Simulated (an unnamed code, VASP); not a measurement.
## MnO2 in VASP and in the unnamed code

File INCAR:

```
ALGO = Normal ; EDIFF = 1E-6
ENCUT = 520 ; GGA = PS
ISIF = 2 ; ISMEAR = -1
ISPIN = 2 ; LASPH = T
LCHARG = F ; LDAU = T
LDAUJ = 0.9 0 ; LDAUL = 2 -1
LDAUPRINT = 1 ; LDAUTYPE = 1
LDAUU = 6.9 0 ; LMAXMIX = 4
LORBIT = 11 ; LREAL = F
LWAVE = F ; MAGMOM = 4 0 0
NBANDS = 24 ; NELM = 150
PREC = Accurate ; SIGMA = 0.1
```

KPOINTS

```
k-points
0
Gamma
  12 12 12
```

File POSCAR:

```
MnO2
1.0
    1.4632885387      0.8448296918      4.6957790573
   -1.4632885387      0.8448296918      4.6957790573
    0.0000000000     -1.6896593837      4.6957790573
Mn O
1 2
Direct
    0.0000000000      0.0000000000      0.0000000000
    0.2643640000      0.2643640000      0.2643640000
    0.7356360000      0.7356360000      0.7356360000
```

Input for the unnamed code:

```yaml
crystal:
  lattice:
    - [1.4632885386821997, 0.8448296918452579, 4.695779057288973]
    - [-1.4632885386821997, 0.8448296918452579, 4.695779057288973]
    - [0.0, -1.6896593836905158, 4.695779057288973]
  atoms:
    - { symbol: Mn, position: [0.0, 0.0, 0.0], spin: 4.0 }
    - { symbol: O, position: [0.264364, 0.264364, 0.264364] }
    - { symbol: O, position: [0.735636, 0.735636, 0.735636] }
basis:
  ecutwfc: 510.0
kpoints:
  mp_grid:
    grid: [12, 12, 12]
hamiltonian:
  xc: pbesol
  hubbard:
    - { species: Mn, l: d, u: 6.9, j: 0.9 }
magnetization:
  spin_polarized: true
scf:
  convergence:
    dr2_threshold: 1.0e-09
  occupations:
    method: fermi_dirac
output:
  stress: true
```

Alike in both runs: task single point; functional PBEsol; k mesh 12 × 12 × 12; collinear spin; Hubbard terms Mn d U = 6.9 eV, J = 0.9 eV.

```csv
,VASP,unnamed code
version,VASP 6.6.1,unnamed code
potentials or method,"VASP PAW PBE potentials, release 64 (Mn_pv, O), cutoff 520 eV","plane waves, PAW"
occupations,"fermi-dirac, width 0.1 eV",fermi-dirac
valence electrons in the cell,25,27
```

The unnamed code gave:

| Item | Value |
| --- | --- |
| pressure (GPa) | -5.2 |
| traceless stress, the component that is largest in VASP (GPa) | 0.11 |
| net moment per atom (μB) | 1.00 |
| size of the moment on the site where the two differ most (μB) | 3.00 |

Estimate VASP's values.

pressure (GPa): -5.9; traceless stress, the component that is largest in VASP (GPa): 0.93; net moment per atom (μB): 1.00; size of the moment on the site where the two differ most (μB): 3.35.

VASP's potentials were made for PBE, not for PBEsol. Site moments also hang on the region over which each program counts them. The programs project onto different local orbitals, so the same U acts differently, and such runs can settle in different states. VASP's potentials hold 25 valence electrons a cell and the unnamed code's 27, so a difference there can come from the potentials and not from the codes. The unnamed code's warnings: stress scf threshold loose.
